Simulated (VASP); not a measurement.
# MgSi (P1) in VASP: notebook

Runs on MgSi. Level: PBEsol. Tasks: single point.

All numbers are computed with VASP 6.6.1; they aren't measurements. Logs are shortened: lines on timing, memory, paths and dates and some standing lists are left out, and cuts for length are marked.

## (1) The cell of the first run

The typed cell holds 2 atoms: a = 2.912 Å, b = 2.912 Å, c = 4.067 Å, α = 90.04°, β = 90.46°, γ = 90.88°.

## (2) Single point, PBEsol

INCAR

```
  PREC = Accurate
  ENCUT = 520
  EDIFF = 1E-6
  ISMEAR = 1
  SIGMA = 0.1
  LREAL = F
  LASPH = T
  NELM = 80
  ALGO = Normal
  ISIF = 2
  LWAVE = F
  LCHARG = F
  GGA = PS
  NBANDS = 10
```

KPOINTS

```
Automatic mesh
0
Gamma
  7 7 5
```

POSCAR

```
MgSi
1.0
    2.9120700000     -0.0222400000     -0.0116100000
   -0.0222400000      2.9116100000     -0.0009500000
   -0.0163700000     -0.0013400000      4.0668600000
Mg Si
1 1
Direct
    0.0639900000      0.9788700000      0.9916700000
    0.5234655329      0.4966404949      0.4814335757
```

Potentials or basis: VASP PAW PBE potentials, release 64 (Mg, Si).

Started as:

```
$ cat potpaw_PBE.64/Mg/POTCAR potpaw_PBE.64/Si/POTCAR > POTCAR
$ mpirun -np 1 vasp_std > vasp.out
```

OUTCAR:

```text
PREC = Accurate
   ENCUT = 520
   EDIFF = 1E-6
   ISMEAR = 1
   LREAL = F
   LASPH = T
   NELM = 80
   ISIF = 2
   GGA = PS

 ion  position               nearest neighbor table
   1  0.064  0.979  0.992-   2 2.78   2 2.81   2 2.86   2 2.89   2 2.90   2 2.94   2 2.97   2 3.01

   2  0.523  0.497  0.481-   1 2.78   1 2.81   1 2.86   1 2.89   1 2.90   1 2.94   1 2.97   1 3.01

  LATTYP: Found a triclinic cell.
 ALAT       =     5.7950386211
 B/A-ratio  =     0.7017887943
 C/A-ratio  =     0.5024461929
 COS(alpha) =     0.0006250030
 COS(beta)  =     0.5105600725
 COS(gamma) =     0.6980779680

  Lattice vectors:

 A1 = (   2.9179400000,  -2.9351900000,   4.0562000000)
 A2 = (  -0.0163700000,  -0.0013400000,   4.0668600000)
 A3 = (   0.0222400000,  -2.9116100000,   0.0009500000)

Analysis of symmetry for initial positions (statically):
=====================================================================
 Subroutine PRICEL returns:
 Original cell was already a primitive cell.

 Routine SETGRP: Setting up the symmetry group for a
 triclinic supercell.

 Subroutine GETGRP returns: Found  1 space group operations
 (whereof  1 operations were pure point group operations)
 out of a pool of  2 trial point group operations.

The static configuration has the point symmetry C_1 .

Analysis of symmetry for dynamics (positions and initial velocities):
=====================================================================
 Subroutine PRICEL returns:
 Original cell was already a primitive cell.

 Routine SETGRP: Setting up the symmetry group for a
 triclinic supercell.

 Subroutine GETGRP returns: Found  1 space group operations
 (whereof  1 operations were pure point group operations)
 out of a pool of  2 trial point group operations.

The dynamic configuration has the point symmetry C_1 .

 Subroutine INISYM returns: Found  1 space group operations
 (whereof  1 operations are pure point group operations),
 and found     1 'primitive' translations

----------------------------------------------------------------------------------------

                                     Primitive cell

  volume of cell :      34.4796

  direct lattice vectors                    reciprocal lattice vectors
     2.912070000 -0.022240000 -0.011610000     0.343423891  0.002623655  0.001383221
    -0.022240000  2.911610000 -0.000950000     0.002623656  0.343472672  0.000123732
    -0.016370000 -0.001340000  4.066860000     0.000981013  0.000087724  0.245893927

  length of vectors
     2.912178067  2.911695093  4.066893167     0.343436698  0.343482715  0.245895900

  position of ions in fractional coordinates (direct lattice)
     0.063990000  0.978870000  0.991670000
     0.523465533  0.496640495  0.481433576

  ion indices of the primitive-cell ions
   primitive index   ion index
                 1           1
                 2           2

----------------------------------------------------------------------------------------

 KPOINTS: Automatic mesh

Automatic generation of k-mesh.
 Grid dimensions read from file:
 generate k-points for:    7    7    5

 Generating k-lattice:

  Cartesian coordinates                     Fractional coordinates (reciprocal lattice)
     0.049060556  0.000374808  0.000197603     0.142857143 -0.000000000 -0.000000000
     0.000374808  0.049067525  0.000017676    -0.000000000  0.142857143  0.000000000
     0.000196203  0.000017545  0.049178785     0.000000000  0.000000000  0.200000000

  Length of vectors
     0.049062385  0.049068959  0.049179180

  Shift w.r.t. Gamma in fractional coordinates (k-lattice)
     0.000000000  0.000000000  0.000000000

 Subroutine IBZKPT returns following result:
 ===========================================

 Found    123 irreducible k-points:

 Following reciprocal coordinates:
            Coordinates               Weight
  0.000000  0.000000  0.000000      1.000000
  0.142857  0.000000  0.000000      2.000000
  0.285714 -0.000000 -0.000000      2.000000
  0.428571 -0.000000  0.000000      2.000000
 -0.000000  0.142857 -0.000000      2.000000
  0.142857  0.142857  0.000000      2.000000
[... 16 lines left out ...]
 -0.428571  0.428571 -0.000000      2.000000
 -0.285714  0.428571 -0.000000      2.000000
 [... further k-points ...]
   k-points           NKPTS =    123   k-points in BZ     NKDIM =    123   number of bands    NBANDS=     10
   number of dos      NEDOS =    301   number of ions     NIONS =      2
   total plane-waves  NPLWV =  17280
   dimension x,y,z NGX =    24 NGY =   24 NGZ =   30
   dimension x,y,z NGXF=    48 NGYF=   48 NGZF=   60
   ions per type =               1   1
   NGX,Y,Z   is equivalent  to a cutoff of  13.70, 13.70, 12.26 a.u.
   NGXF,Y,Z  is equivalent  to a cutoff of  27.40, 27.41, 24.53 a.u.
 SYSTEM =  unknown system
   PREC   = accura    normal or accurate (medium, high low for compatibility)
   ISTART =      0    job   : 0-new  1-cont  2-samecut
   ICHARG =      2    charge: 1-file 2-atom 10-const
   ISPIN  =      1    spin polarized calculation?
   LNONCOLLINEAR =      F non collinear calculations
   LSORBIT =      F    spin-orbit coupling
   LASPH  =      T    aspherical Exc in radial PAW
   ENCUT  =  520.0 eV  38.22 Ry    6.18 a.u.   5.41  5.41  7.56*2*pi/ulx,y,z
   NELM   =     80;   NELMIN=  2; NELMDL= -5     # of ELM steps
   EDIFF  = 0.1E-05   stopping-criterion for ELM
   LREAL  =      F    real-space projection
   EDIFFG = 0.1E-04   stopping-criterion for IOM
   NSW    =      0    number of steps for IOM
   IBRION =     -1    ionic relax: 0-MD 1-quasi-New 2-CG
   NFREE  =      0    steps in history (QN), initial steepest desc. (CG)
   ISIF   =      2    stress and relaxation
   ISYM   =      2    0-nonsym 1-usesym 2-fastsym
   POTIM  = 0.5000    time-step for ionic-motion
   TEBEG  =    0.0;   TEEND  =   0.0 temperature during run
   PSTRESS=    0.0 pullay stress
   NELECT =       6.0000    total number of electrons
   NUPDOWN=      -1.0000    fix difference up-down
   EMIN   =  10.00;   EMAX   =-10.00  energy-range for DOS
   EFERMI =   0.00;   METHOD = LEGACY
   ISMEAR =     1;   SIGMA  =   0.10  broadening in eV -4-tet -1-fermi 0-gaus
   EFERMI_NEDOS =   21; number of points for ismear=-14 and -15
   IALGO  =     38    algorithm
   IMIX   =      4    mixing-type and parameters
     AMIX     =   0.40;   BMIX     =  1.00
     AMIX_MAG =   1.60;   BMIX_MAG =  1.00
  volume/ion in A,a.u.               =      17.24       116.34
  Fermi-wavevector in a.u.,A,eV,Ry     =   0.913983  1.727177 11.365821  0.835364
  Thomas-Fermi vector in A             =   2.038557
   LORBIT       =      0    0 simple, 1 ext, 2 COOP (PROOUT), +10 PAW based schemes
   GGA     = PS    functional components
   LHFCALC =     F    Hartree Fock is set to
   AEXX    =    0.0000 exact exchange contribution
   IVDW    =     0    specifies the selected vdW correction
   LEPSILON=     F    determine dielectric tensor
   LRPA    =     F    only Hartree local field effects (RPA)
 non-spin polarized calculation
 Methfessel and Paxton  Order N= 1 SIGMA  =   0.10
  energy-cutoff  :      520.00
  volume of cell :       34.48
 maximum number of plane-waves:       943
 NGX is ok and might be reduce to    24
   NGX = 11   NGY = 11   NGZ = 15

 number of electron       6.0000000 magnetization

 Free energy of the ion-electron system (eV)
  ---------------------------------------------------
  ext. energy  EPLUGINS =         0.00000000
  ---------------------------------------------------
  free energy    TOTEN  =        -7.38264960 eV

  energy without entropy =       -7.38161279  energy(sigma->0) =       -7.38230400

 E-fermi :   6.0615     XC(G=0):  -9.9943

 val. band max:        6.0612856233   @ k =   0.4286   0.1429  -0.0000
 cond. band min:       6.0667299260   @ k =   0.1429   0.4286   0.0000
 fundamental gap:      0.0054443028
 Fermi energy:         6.0614777718

 k-point     1 :       0.0000    0.0000    0.0000
  band No.  band energies     occupation
      1      -5.1808      2.00000
      2       3.3706      2.00000
      3       5.2947      2.00000
      4      10.3182      0.00000
      5      10.4248      0.00000
      6      11.4890      0.00000
      7      14.3474      0.00000
      8      18.5418      0.00000
      9      18.6576      0.00000
     10      19.1612      0.00000

 k-point     2 :       0.1429    0.0000    0.0000
  band No.  band energies     occupation
      1      -4.8388      2.00000
      2       3.6703      2.00000
      3       5.6359      2.00000
      4       7.1356     -0.00000
      5      10.6403      0.00000
      6      13.0083      0.00000
      7      15.4552      0.00000
      8      16.2108      0.00000
      9      17.6021      0.00000
     10      18.9229      0.00000

 k-point     3 :       0.2857   -0.0000   -0.0000
  band No.  band energies     occupation
      1      -3.8329      2.00000
      2       3.6154      2.00000
      3       4.5402      2.00000
      4       6.6806     -0.00000
      5      11.3889      0.00000
      6      12.0650      0.00000
      7      13.5373      0.00000
      8      14.3647      0.00000
      9      18.9766      0.00000
     10      19.8547      0.00000

 k-point     4 :       0.4286   -0.0000    0.0000
  band No.  band energies     occupation
      1      -2.3226      2.00000
      2       0.8306      2.00000
      3       5.7380      2.00005
      4       8.2317      0.00000
      5       9.5785      0.00000
      6      11.0460      0.00000
      7      12.3314      0.00000
      8      15.7103      0.00000
      9      16.9505      0.00000
     10      18.6715      0.00000
[... 222 lines left out ...]
 k-point    22 :       0.4286    0.4286   -0.0000
  band No.  band energies     occupation
      1       0.5812      2.00000
      2       3.0475      2.00000
      3       3.6115      2.00000
      4       7.4640     -0.00000
      5       8.2269      0.00000
      6      11.1251      0.00000
      7      11.8028      0.00000
      8      11.9806      0.00000
      9      12.5981      0.00000
     10      14.1910      0.00000

 k-point    23 :      -0.4286    0.4286   -0.0000
  band No.  band energies     occupation
      1       0.4767      2.00000
      2       3.2363      2.00000
      3       3.6565      2.00000
      4       7.3135     -0.00000
      5       8.1721      0.00000
      6      10.9986      0.00000
      7      11.9382      0.00000
      8      12.0188      0.00000
      9      12.8033      0.00000
     10      14.1753      0.00000

 k-point    24 :      -0.2857    0.4286   -0.0000
  band No.  band energies     occupation
      1      -1.0348      2.00000
      2       2.1279      2.00000
      3       6.2912     -0.00546
      4       6.9217     -0.00000
      5       9.4178      0.00000
      6       9.9125      0.00000
      7      10.7749      0.00000
      8      12.1998      0.00000
      9      14.5681      0.00000
     10      16.5463      0.00000

 [... further k-points ...]
[... 5 lines left out ...]
  --------------------------------------------------------------------------------------
  -------------------------------------------------------------------------------------
  Total       -0.6258258     -0.6119306      0.3843807      0.0061266     -0.0159334      0.1294571
  in kB      -29.0805224    -28.4348462     17.8611834      0.2846871     -0.7403823      6.0155416
  external PRESSURE =     -13.2180618 kB  Pullay stress =       0.0000000 kB

 VOLUME and BASIS-vectors are now :
 -----------------------------------------------------------------------------
  energy-cutoff  :      520.00
  volume of cell :       34.48
      direct lattice vectors                 reciprocal lattice vectors
     2.912070000 -0.022240000 -0.011610000     0.343423891  0.002623655  0.001383221
    -0.022240000  2.911610000 -0.000950000     0.002623656  0.343472672  0.000123732
    -0.016370000 -0.001340000  4.066860000     0.000981013  0.000087724  0.245893927

 POSITION                                       TOTAL-FORCE (eV/Angst)
 -----------------------------------------------------------------------------------
      0.14834      2.84734      4.03131        -0.209658      0.081953     -0.199736
      1.50544      1.43374      1.95137         0.209658     -0.081953      0.199736
 -----------------------------------------------------------------------------------
    total drift:                                0.000017     -0.000025      0.000008

  FREE ENERGIE OF THE ION-ELECTRON SYSTEM (eV)
  ---------------------------------------------------
  free  energy   TOTEN  =        -7.3826496047 eV

  energy  without entropy=       -7.3816127907  energy(sigma->0) =       -7.38230400
```

It took 12 s on 1 thread of Intel Xeon 6975P-C, shared host; peak memory 0.18 GiB.

Results:

| Quantity | Value |
| --- | --- |
| Free energy | -7.3826 eV |
| Pressure | -1.3 GPa |
| Largest force | 0.301 eV/Å |
| Band gap on the k mesh | zero (band 3 reaches 10.76 eV, above the bottom of band 4 at 4.81 eV) |

Forces in eV/Å, atoms in the order of the input:
```
Mg  -0.210  0.082 -0.200
Si   0.210 -0.082  0.200
```

Caveat: the PAW data sets were made with another functional, which shifts forces and pressure a little.

## (3) Single point, PBEsol

INCAR

```
SYSTEM = MgSi
ALGO     = Normal         ! electronic algorithm
EDIFF    = 1E-7           ! SCF threshold, eV
ENCUT    = 520            ! plane-wave cutoff, eV
GGA      = PS             ! functional
ISIF     = 2              ! what is computed and relaxed
ISMEAR   = 1              ! smearing method
LASPH    = .TRUE.         ! aspherical terms in the spheres
LCHARG   = .TRUE.         ! write CHGCAR
LELF     = .TRUE.         ! ELF
LREAL    = .FALSE.        ! projectors in reciprocal space
LVHAR    = .TRUE.       
LWAVE    = .FALSE.        ! write WAVECAR
NBANDS   = 10             ! bands
NELM     = 60             ! most SCF steps
PREC     = Accurate       ! precision mode
SIGMA    = 0.1            ! smearing width, eV
```

KPOINTS

```
k-points
0
G
  7 7 5
  0 0 0
```

Changes to POSCAR since step 2:

```diff
@@ -9,2 +9,2 @@
     0.0639900000      0.9788700000      0.9916700000
-    0.5234655329      0.4966404949      0.4814335757
+    0.5234821315      0.4966419797      0.4843843028
```

Potentials or basis: VASP PAW PBE potentials, release 64 (Mg, Si).

Started as:

```
$ cat potpaw_PBE.64/Mg/POTCAR potpaw_PBE.64/Si/POTCAR > POTCAR
$ mpirun -np 1 vasp_std > vasp.out
```

Wall time 15 s (1 thread of Intel Xeon 6975P-C, shared host); peak memory 0.18 GiB.

It converged, with:

```
Free energy            : -7.3847 eV
Pressure               : -1.4 GPa
Largest force          : 0.266 eV/Å
Band gap on the k mesh : zero (band 3 reaches 10.77 eV, above the bottom of band 4 at 4.80 eV)
```

Forces on the atoms (eV/Å):
```
Mg  -0.207  0.082 -0.145
Si   0.207 -0.082  0.145
```

Stress tensor (GPa, compression positive):
```
-2.94  0.04  0.52
 0.04 -2.88 -0.04
 0.52 -0.04  1.76
```

Levels at points of the mesh, in eV from the Fermi level:
```
           k point  band 1  band 2  band 3  band 4  band 5  band 6
(0.00, 0.00, 0.00)  -11.24   -2.69   -0.77    4.26    4.36    5.43
```

Caveat: the PAW data sets were made with another functional, which shifts forces and pressure a little.
